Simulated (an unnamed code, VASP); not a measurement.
# Ag in VASP and in the unnamed code

File POSCAR:

```
Ag
1.0
    0.0000000000      2.0431000000      2.1452550000
    2.0431000000      0.0000000000      2.1452550000
    2.0431000000      2.0431000000      0.0000000000
Ag
1
Direct
    0.0000000000      0.0000000000      0.0000000000
```

Contents of INCAR.step1:

```
PREC = Accurate ; ENCUT = 520
ISMEAR = 0 ; SIGMA = 0.15
LREAL = F ; LASPH = T
NELM = 60 ; NBANDS = 12
GGA = PE ; ALGO = Normal
EDIFF = 1E-4 ; LWAVE = T
LCHARG = F
```

Contents of INCAR.step2:

```
PREC = Accurate ; ENCUT = 520
EDIFF = 1E-7 ; ISMEAR = 0
SIGMA = 0.15 ; LREAL = F
LASPH = T ; NELM = 60
ALGO = Normal ; ISIF = 2
LWAVE = F ; LCHARG = F
METAGGA = R2SCAN ; LMIXTAU = T
NBANDS = 12 ; ISTART = 1
```

The input KPOINTS:

```
regular mesh
0
Gamma
  20 20 20
```

Input for the unnamed code:

```yaml
crystal:
  lattice:
    - [0.0, 2.0431, 2.145255]
    - [2.0431, 0.0, 2.145255]
    - [2.0431, 2.0431, 0.0]
  atoms:
    - { symbol: Ag, position: [0.0, 0.0, 0.0] }
basis:
  ecutwfc: 500
kpoints:
  mp_grid: { grid: [20, 20, 20] }
hamiltonian:
  xc: r2scan
scf:
  occupations: { method: gaussian, width: 0.15 }
output:
  forces: true
  stress: true
  eigenvalues: true
  write_density: true
  write_potential: true
  elf: true
  volumetric_format: npy
```

Change from the starting cell: strain +0.0500 x Voigt [0, 0, 1, 0, 0, 0], atoms carried along.

Alike in both runs: task single point; functional r2SCAN; k mesh 20 × 20 × 20; occupations gaussian, width 0.15 eV; no spin polarisation.

|  | VASP | unnamed code |
| --- | --- | --- |
| version | VASP 6.6.1 | unnamed code |
| potentials or method | VASP PAW PBE potentials, release 64 (Ag) | scalar-relativistic, plane waves, PAW |
| plane-wave cutoff (eV) | 520 | 500 |
| valence electrons in the cell | 11 | 19 |

```tsv
	VASP	unnamed code	unnamed code less VASP
gap on the k mesh at the Fermi level (eV)	none	none	-
pressure (GPa)	-3.2	-3.3	-0.08
traceless stress, the component that is largest in VASP (GPa)	-1.28	-1.26	+0.021
```

VASP's potentials were made for PBE, not for r2SCAN. A gap of «none» marks a metal or a gap that the smearing closes. VASP's potentials hold 11 valence electrons a cell and the unnamed code's 19, so a difference there can come from the potentials and not from the codes.

Time and hardware:

- unnamed code: 23 s of wall time on 1 thread of an Intel Xeon Platinum 8488C (Sapphire Rapids), started by `dft run input.yaml --threads 1 --pin off --max-ram 2560MiB --backend cpu --events-out ev --progress --plain --runs-dir out`.

Each run was timed once on a host shared with other jobs, which can slow it. A run may also have computed things that aren't shown. The unnamed code was a development build. These times show the scale of the cost.
